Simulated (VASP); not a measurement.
# Li2S (Fm-3m) in VASP: single point with PBE0

Aim: the single point of Li2S with PBE0.

Everything below comes from runs of VASP 6.6.1. Logs are shortened: lines on timing, memory, paths and dates and some standing lists are left out, and cuts for length are marked.

## Step 1: The cell of the first run

It takes space group Fm-3m (No. 225, cubic). Conventional cell: a = 5.691 Å, b = 5.691 Å, c = 5.691 Å, α = 90.00°, β = 90.00°, γ = 90.00°. S (site symmetry m-3m) has 8 Li at 2.46 Å within 3.3 Å. Within 3.3 Å of Li (site symmetry -43m) lie 4 S at 2.46 Å and 6 Li at 2.85 Å.

## Step 2: Single point, PBE0

POSCAR

```
Li2S
1.0
    0.0000000000      2.8452942241      2.8452942241
    2.8452942241      0.0000000000      2.8452942241
    2.8452942241      2.8452942241      0.0000000000
S Li
1 2
Direct
    0.0000000000      0.0000000000      0.0000000000
    0.2500000000      0.2500000000      0.2500000000
    0.7500000000      0.7500000000      0.7500000000
```

INCAR.step1

```
PREC     = Accurate       # precision mode
ENCUT    = 650            # plane-wave cutoff, eV
EDIFF    = 1E-5           # SCF threshold, eV
ISMEAR   = 0              # smearing method
SIGMA    = 0.01           # smearing width, eV
LREAL    = F              # projectors in reciprocal space
LASPH    = T              # aspherical terms in the spheres
NELM     = 120            # most SCF steps
ALGO     = Normal         # electronic algorithm
ISIF     = 2              # what is computed and relaxed
LWAVE    = T              # write WAVECAR
LCHARG   = F              # write CHGCAR
NBANDS   = 13             # bands
GGA      = PE             # functional
GGA_COMPAT= F
```

INCAR.step2

```
PREC     = Accurate       # precision mode
ENCUT    = 650            # plane-wave cutoff, eV
EDIFF    = 1E-6           # SCF threshold, eV
ISMEAR   = 0              # smearing method
SIGMA    = 0.01           # smearing width, eV
LREAL    = F              # projectors in reciprocal space
LASPH    = T              # aspherical terms in the spheres
NELM     = 120            # most SCF steps
ALGO     = Normal         # electronic algorithm
ISIF     = 2              # what is computed and relaxed
LWAVE    = F              # write WAVECAR
LCHARG   = F              # write CHGCAR
GGA      = PE             # functional
LHFCALC  = T              # exact exchange
AEXX     = 0.25           # exact-exchange fraction
PRECFOCK = Normal       
NBANDS   = 13             # bands
ISTART   = 1            
GGA_COMPAT= F
```

KPOINTS

```
regular mesh
0
Gamma
  6 6 6
```

Potentials or basis: VASP PAW PBE potentials, release 64 (S, Li_sv).

Launch:

```sh
> cat potpaw_PBE.64/S/POTCAR potpaw_PBE.64/Li_sv/POTCAR > POTCAR
> cp INCAR.step1 INCAR
> mpirun -np 1 vasp_std > vasp.out
> cp INCAR.step2 INCAR
> mpirun -np 1 vasp_std > vasp.out
```

OUTCAR:

```text
PREC = Accurate
   ENCUT = 650
   EDIFF = 1E-6
   ISMEAR = 0
   LREAL = F
   LASPH = T
   NELM = 120
   ISIF = 2
   GGA = PE
   LHFCALC = T
   AEXX = 0.25
   PRECFOCK = Normal
   ISTART = 1

 ion  position               nearest neighbor table
   1  0.000  0.000  0.000-   3 2.46   3 2.46   3 2.46   2 2.46   3 2.46   2 2.46   2 2.46   2 2.46

   2  0.250  0.250  0.250-   1 2.46   1 2.46   1 2.46   1 2.46
   3  0.750  0.750  0.750-   1 2.46   1 2.46   1 2.46   1 2.46

  LATTYP: Found a face centered cubic cell.
 ALAT       =     5.6905884482

  Lattice vectors:

 A1 = (   0.0000000000,   2.8452942241,   2.8452942241)
 A2 = (   2.8452942241,   0.0000000000,   2.8452942241)
 A3 = (   2.8452942241,   2.8452942241,   0.0000000000)

Analysis of symmetry for initial positions (statically):
=====================================================================
 Subroutine PRICEL returns:
 Original cell was already a primitive cell.

 Routine SETGRP: Setting up the symmetry group for a
 face centered cubic supercell.

 Subroutine GETGRP returns: Found 48 space group operations
 (whereof 48 operations were pure point group operations)
 out of a pool of 48 trial point group operations.

The static configuration has the point symmetry O_h .

Analysis of symmetry for dynamics (positions and initial velocities):
=====================================================================
 Subroutine PRICEL returns:
 Original cell was already a primitive cell.

 Routine SETGRP: Setting up the symmetry group for a
 face centered cubic supercell.

 Subroutine GETGRP returns: Found 48 space group operations
 (whereof 48 operations were pure point group operations)
 out of a pool of 48 trial point group operations.

The dynamic configuration has the point symmetry O_h .

 Subroutine INISYM returns: Found 48 space group operations
 (whereof 48 operations are pure point group operations),
 and found     1 'primitive' translations

----------------------------------------------------------------------------------------

                                     Primitive cell

  volume of cell :      46.0693

  direct lattice vectors                    reciprocal lattice vectors
     0.000000000  2.845294224  2.845294224    -0.175728751  0.175728751  0.175728751
     2.845294224  0.000000000  2.845294224     0.175728751 -0.175728751  0.175728751
     2.845294224  2.845294224  0.000000000     0.175728751  0.175728751 -0.175728751

  length of vectors
     4.023853681  4.023853681  4.023853681     0.304371125  0.304371125  0.304371125

  position of ions in fractional coordinates (direct lattice)
     0.000000000  0.000000000  0.000000000
     0.250000000  0.250000000  0.250000000
     0.750000000  0.750000000  0.750000000

  ion indices of the primitive-cell ions
   primitive index   ion index
                 1           1
                 2           2
                 3           3

----------------------------------------------------------------------------------------

 KPOINTS: regular mesh

Automatic generation of k-mesh.
 Grid dimensions read from file:
 generate k-points for:    6    6    6

 Generating k-lattice:

  Cartesian coordinates                     Fractional coordinates (reciprocal lattice)
    -0.029288125  0.029288125  0.029288125     0.166666667  0.000000000  0.000000000
     0.029288125 -0.029288125  0.029288125     0.000000000  0.166666667  0.000000000
     0.029288125  0.029288125 -0.029288125     0.000000000  0.000000000  0.166666667

  Length of vectors
     0.050728521  0.050728521  0.050728521

  Shift w.r.t. Gamma in fractional coordinates (k-lattice)
     0.000000000  0.000000000  0.000000000

 Subroutine IBZKPT returns following result:
 ===========================================

 Found     16 irreducible k-points:

 Following reciprocal coordinates:
            Coordinates               Weight
  0.000000  0.000000  0.000000      1.000000
  0.166667  0.000000  0.000000      8.000000
  0.333333  0.000000  0.000000      8.000000
  0.500000  0.000000  0.000000      4.000000
  0.166667  0.166667  0.000000      6.000000
  0.333333  0.166667  0.000000     24.000000
[... 8 lines left out ...]
 -0.333333  0.333333  0.166667     24.000000
 -0.333333  0.500000  0.166667     12.000000
   k-points           NKPTS =     16   k-points in BZ     NKDIM =    216   number of bands    NBANDS=     13
   number of dos      NEDOS =    301   number of ions     NIONS =      3
   total plane-waves  NPLWV =  46656
   dimension x,y,z NGX =    36 NGY =   36 NGZ =   36
   dimension x,y,z NGXF=    72 NGYF=   72 NGZF=   72
   ions per type =               1   2
   NGX,Y,Z   is equivalent  to a cutoff of  14.87, 14.87, 14.87 a.u.
   NGXF,Y,Z  is equivalent  to a cutoff of  29.75, 29.75, 29.75 a.u.
 SYSTEM =  unknown system
   PREC   = accura    normal or accurate (medium, high low for compatibility)
   ISTART =      1    job   : 0-new  1-cont  2-samecut
   ICHARG =      0    charge: 1-file 2-atom 10-const
   ISPIN  =      1    spin polarized calculation?
   LNONCOLLINEAR =      F non collinear calculations
   LSORBIT =      F    spin-orbit coupling
   LASPH  =      T    aspherical Exc in radial PAW
   ENCUT  =  650.0 eV  47.77 Ry    6.91 a.u.   8.36  8.36  8.36*2*pi/ulx,y,z
   NELM   =    120;   NELMIN=  2; NELMDL=  0     # of ELM steps
   EDIFF  = 0.1E-05   stopping-criterion for ELM
   LREAL  =      F    real-space projection
   EDIFFG = 0.1E-04   stopping-criterion for IOM
   NSW    =      0    number of steps for IOM
   IBRION =     -1    ionic relax: 0-MD 1-quasi-New 2-CG
   NFREE  =      0    steps in history (QN), initial steepest desc. (CG)
   ISIF   =      2    stress and relaxation
   ISYM   =      3    0-nonsym 1-usesym 2-fastsym
   POTIM  = 0.5000    time-step for ionic-motion
   TEBEG  =    0.0;   TEEND  =   0.0 temperature during run
   PSTRESS=    0.0 pullay stress
   NELECT =      12.0000    total number of electrons
   NUPDOWN=      -1.0000    fix difference up-down
   EMIN   =  10.00;   EMAX   =-10.00  energy-range for DOS
   EFERMI =   0.00;   METHOD = LEGACY
   ISMEAR =     0;   SIGMA  =   0.01  broadening in eV -4-tet -1-fermi 0-gaus
   EFERMI_NEDOS =   21; number of points for ismear=-14 and -15
   IALGO  =     38    algorithm
   IMIX   =      1    mixing-type and parameters
     AMIX     =   0.40;   BMIX     =  1.00
     AMIX_MAG =   1.60;   BMIX_MAG =  1.00
  volume/ion in A,a.u.               =      15.36       103.63
  Fermi-wavevector in a.u.,A,eV,Ry     =   1.045518  1.975742 14.872628  1.093107
  Thomas-Fermi vector in A             =   2.180317
   LORBIT       =      0    0 simple, 1 ext, 2 COOP (PROOUT), +10 PAW based schemes
   GGA     = PE    functional components
   LHFCALC =     T    Hartree Fock is set to
   PRECFOCK=normal    Normal, Fast or Accurate (Low or Medium for compatibility)
   ENCUT4O =  -1.0   cutoff for four orbital integrals eV
   NKREDX  =     1    reduce k-point grid by
   NKREDY  =     1    reduce k-point grid by
   NKREDZ  =     1    reduce k-point grid by
   AEXX    =    0.2500 exact exchange contribution
   HFSCREEN=    0.0000 screening length (either q_TF or 0.3 A-1)
   HFSCREENC=   0.0000 screening length for correlation (either q_TF or 0.3 A-1)
   ENCUTFOCK=  -1.0 apply spherical cutoff to Coloumb kernel
   IVDW    =     0    specifies the selected vdW correction
   LEPSILON=     F    determine dielectric tensor
   LRPA    =     F    only Hartree local field effects (RPA)
 non-spin polarized calculation
 Gauss-broadening in eV      SIGMA  =   0.01
  energy-cutoff  :      650.00
  volume of cell :       46.07
 maximum number of plane-waves:      1759
 NGX is ok and might be reduce to    36

 number of electron      11.9999998 magnetization

 Free energy of the ion-electron system (eV)
  ---------------------------------------------------
  ext. energy  EPLUGINS =         0.00000000
  ---------------------------------------------------
  free energy    TOTEN  =       -14.41585786 eV

  energy without entropy =      -14.41585786  energy(sigma->0) =      -14.41585786

 E-fermi :   0.4866     XC(G=0):  -6.7395

 val. band max:        0.3898177948   @ k =   0.0000   0.0000   0.0000
 cond. band min:       5.4205300084   @ k =   0.5000   0.5000   0.0000
 fundamental gap:      5.0307122136
 Fermi energy:         0.4866173343

 k-point     1 :       0.0000    0.0000    0.0000
  band No.  band energies     occupation
      1     -46.8021      2.00000
      2     -46.7579      2.00000
      3     -11.8524      2.00000
      4       0.3898      2.00000
      5       0.3898      2.00000
      6       0.3898      2.00000
      7       6.4352      0.00000
      8       8.5309      0.00000
      9       8.5309      0.00000
     10       8.5309      0.00000
     11      13.6839      0.00000
     12      13.6839      0.00000
     13      14.8899      0.00000

 k-point     2 :       0.1667    0.0000    0.0000
  band No.  band energies     occupation
      1     -46.7990      2.00000
      2     -46.7604      2.00000
      3     -11.7395      2.00000
      4      -0.6493      2.00000
      5       0.2302      2.00000
      6       0.2302      2.00000
      7       7.1406      0.00000
      8       8.9265      0.00000
      9       8.9265      0.00000
     10       9.1698      0.00000
     11      12.3685      0.00000
     12      12.3685      0.00000
     13      15.1475      0.00000
[... 193 lines left out ...]
 k-point    15 :      -0.3333    0.3333    0.1667
  band No.  band energies     occupation
      1     -46.7785      2.00000
      2     -46.7784      2.00000
      3     -11.2324      2.00000
      4      -2.2290      2.00000
      5      -1.3377      2.00000
      6      -0.8980      2.00000
      7       7.8037      0.00000
      8       9.2534      0.00000
      9      11.4470      0.00000
     10      11.9716      0.00000
     11      12.2735      0.00000
     12      14.3485      0.00000
     13      16.0425      0.00000

 k-point    16 :      -0.3333    0.5000    0.1667
  band No.  band energies     occupation
      1     -46.7822      2.00000
      2     -46.7745      2.00000
      3     -11.1942      2.00000
      4      -1.8621      2.00000
      5      -1.4411      2.00000
      6      -1.4252      2.00000
      7       6.7813      0.00000
      8      10.3120      0.00000
      9      10.7842      0.00000
     10      12.6096      0.00000
     11      14.1110      0.00000
     12      15.0808      0.00000
     13      15.3097      0.00000

------------------------ aborting loop because EDIFF is reached ----------------------------------------

  FORCE on cell =-STRESS in cart. coord.  units (eV):
  Direction    XX          YY          ZZ          XY          YZ          ZX
  --------------------------------------------------------------------------------------
  -------------------------------------------------------------------------------------
  Total       -0.1808830     -0.1808830     -0.1808830      0.0000000     -0.0000000      0.0000000
  in kB       -6.2906672     -6.2906672     -6.2906672      0.0000000     -0.0000000      0.0000000
  external PRESSURE =      -6.2906672 kB  Pullay stress =       0.0000000 kB

 VOLUME and BASIS-vectors are now :
 -----------------------------------------------------------------------------
  energy-cutoff  :      650.00
  volume of cell :       46.07
      direct lattice vectors                 reciprocal lattice vectors
     0.000000000  2.845294224  2.845294224    -0.175728751  0.175728751  0.175728751
     2.845294224  0.000000000  2.845294224     0.175728751 -0.175728751  0.175728751
     2.845294224  2.845294224  0.000000000     0.175728751  0.175728751 -0.175728751

 POSITION                                       TOTAL-FORCE (eV/Angst)
 -----------------------------------------------------------------------------------
      0.00000      0.00000      0.00000         0.000000      0.000000      0.000000
      1.42265      1.42265      1.42265        -0.000000     -0.000000     -0.000000
      4.26794      4.26794      4.26794         0.000000     -0.000000      0.000000
 -----------------------------------------------------------------------------------
    total drift:                               -0.000000     -0.000000     -0.000000

  FREE ENERGIE OF THE ION-ELECTRON SYSTEM (eV)
  ---------------------------------------------------
  free  energy   TOTEN  =       -14.4158578555 eV

  energy  without entropy=      -14.4158578555  energy(sigma->0) =      -14.41585786
```

It took 31 min on 1 thread of Intel Xeon Platinum 8259CL at 2.50GHz (Skylake/Cascade Lake), shared host; peak memory 0.23 GiB.

Results:

| Quantity | Value |
| --- | --- |
| Free energy | -14.4159 eV |
| Pressure | -0.6 GPa |
| Band gap on the k mesh | 5.03 eV (least direct gap 6.05 eV) |

Caveat: the structure was generated, so it needn't be the stable form of Li2S; the PAW data sets were made with another functional, which shifts forces and pressure a little. A k mesh can miss the band edges.
